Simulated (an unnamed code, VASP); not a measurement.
## C in VASP and in the unnamed code

INCAR

```
PREC = Accurate ; ENCUT = 520
EDIFF = 1E-6 ; ISMEAR = 0
SIGMA = 0.05 ; LREAL = F
LASPH = T ; NELM = 60
ALGO = Normal ; ISIF = 2
LWAVE = F ; LCHARG = F
GGA = PE ; NBANDS = 36
```

KPOINTS

```
Automatic mesh
0
Gamma
  12 12 2
```

File POSCAR:

```
C
1.0
    2.5205457478     -0.0462520145     -0.0462520145
   -1.3003282934      2.2059826562     -0.0169294123
   -0.2280742143     -0.2280742143     12.4291124965
C
12
Direct
    0.0000000000      0.0000000000      0.1868593266
    0.0000000000      0.0000000000      0.6868593266
    0.0000000000      0.0000000000      0.3131406734
    0.0000000000      0.0000000000      0.8131406734
    0.3333333333      0.6666666667      0.5207665411
    0.6666666667      0.3333333333      0.0207665411
    0.3333333333      0.6666666667      0.9792334589
    0.6666666667      0.3333333333      0.4792334589
    0.3333333333      0.6666666667      0.6450950823
    0.6666666667      0.3333333333      0.1450950823
    0.3333333333      0.6666666667      0.8549049177
    0.6666666667      0.3333333333      0.3549049177
```

Input for the unnamed code:

```yaml
crystal:
  lattice:
    - [2.5205457478, -0.0462520145, -0.0462520145]
    - [-1.3003282934, 2.2059826562, -0.0169294123]
    - [-0.2280742143, -0.2280742143, 12.4291124965]
  atoms:
    - { symbol: C, position: [0.0, 0.0, 0.1868593266] }
    - { symbol: C, position: [0.0, 0.0, 0.6868593266] }
    - { symbol: C, position: [0.0, 0.0, 0.3131406734] }
    - { symbol: C, position: [0.0, 0.0, 0.8131406734] }
    - { symbol: C, position: [0.3333333333, 0.6666666667, 0.5207665411] }
    - { symbol: C, position: [0.6666666667, 0.3333333333, 0.0207665411] }
    - { symbol: C, position: [0.3333333333, 0.6666666667, 0.9792334589] }
    - { symbol: C, position: [0.6666666667, 0.3333333333, 0.4792334589] }
    - { symbol: C, position: [0.3333333333, 0.6666666667, 0.6450950823] }
    - { symbol: C, position: [0.6666666667, 0.3333333333, 0.1450950823] }
    - { symbol: C, position: [0.3333333333, 0.6666666667, 0.8549049177] }
    - { symbol: C, position: [0.6666666667, 0.3333333333, 0.3549049177] }
basis:
  ecutwfc: 520.0
kpoints:
  mp_grid: { grid: [12, 12, 2] }
hamiltonian:
  xc: pbe
  pseudopotentials: { kind: paw, paw: { folder: soft_1 } }
scf:
  occupations: { method: gaussian, width: 0.05 }
output:
  forces: true
  stress: true
  eigenvalues: true
```

Change from the starting cell: equal engineering shear yz, xz and xy -0.0367, equal normal strain along x, y and z +0.0000.

Alike in both runs: task single point; functional PBE; k mesh 12 × 12 × 2; occupations gaussian, width 0.05 eV; no spin polarisation.

|  | VASP | unnamed code |
| --- | --- | --- |
| version | VASP 6.6.1 | unnamed code |
| potentials or method | VASP PAW PBE potentials, release 64 (C) | scalar-relativistic, plane waves, PAW |
| plane-wave cutoff (eV) | 520 | 520 |
| valence electrons in the cell | 48 | 48 |

```tsv
	VASP	unnamed code	unnamed code less VASP
gap on the k mesh at the Fermi level (eV)	3.53	3.54	+0.009
least direct gap on the mesh (eV)	4.60	4.61	+0.005
pressure (GPa)	1.9	1.2	-0.63
traceless stress, the component that is largest in VASP (GPa)	19.85	19.76	-0.093
rms of the force components (eV/Å)	0.144	0.137	-0.0072
```

Atom by atom the forces differ by 0.008 eV/Å (rms over components).

Cost of the runs:

- unnamed code: 27 s of wall time on 2 threads of an Arm Neoverse N1, started by `dft run input.yaml --threads 2 --pin off --max-ram 4096MiB --backend cpu --events-out ev --progress --plain --runs-dir out`.

Each time is that of a single run on a host shared with other jobs, which can slow it. A run may also have computed things that aren't shown. The unnamed code was a development build.
